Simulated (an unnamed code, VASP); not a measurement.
# Nb2Te2S: VASP beside the unnamed code

```
Nb Te S
1.0
     3.18763   -5.48245    0.00000
     3.18763    5.48245    0.00000
     0.00000    0.00000    4.36446
Nb Te S
2 2 1
Direct
  0.81464 0.81464 0.00000
  0.18536 0.18536 0.00000
  0.00000 0.50000 0.00000
  0.50000 0.00000 0.00000
  0.00000 0.00000 0.50000
```

Alike in both runs: functional PBE; k mesh 8 × 8 × 10; occupations gaussian, width 0.1 eV; no spin polarisation.

The unnamed code relaxed the structure, and its values are those at the end. VASP's run is a single point on that final structure, the one shown.

|  | VASP | unnamed code |
| --- | --- | --- |
| version | VASP 6.6.1 | unnamed code |
| potentials or method | VASP PAW PBE potentials, release 64 (Nb_sv, Te, S) | scalar-relativistic, plane waves, PAW |
| plane-wave cutoff (eV) | 520 | 420 |
| valence electrons in the cell | 44 | 64 |

```tsv
	VASP	unnamed code	unnamed code less VASP
gap on the k mesh at the Fermi level (eV)	none	none	-
pressure (GPa)	-0.1	0.0	+0.13
```

A gap of «none» marks a metal or a gap that the smearing closes. VASP's potentials hold 44 valence electrons a cell and the unnamed code's 64, so a difference there can come from the potentials and not from the codes.

Spin-orbit coupling is off throughout.

Cost of the runs:

- unnamed code: 135 s of wall time on 1 thread of an Intel Xeon 6975P-C (Granite Rapids), started by `dft run input.yaml --threads 1 --pin off --max-ram 2560MiB --backend cpu --events-out ev --progress --plain --runs-dir out`.

Each time is that of a single run on a host shared with other jobs, which can slow it. The unnamed code's time covers its whole relaxation, of 7 steps. The unnamed code was a development build. These times show the scale of the cost.
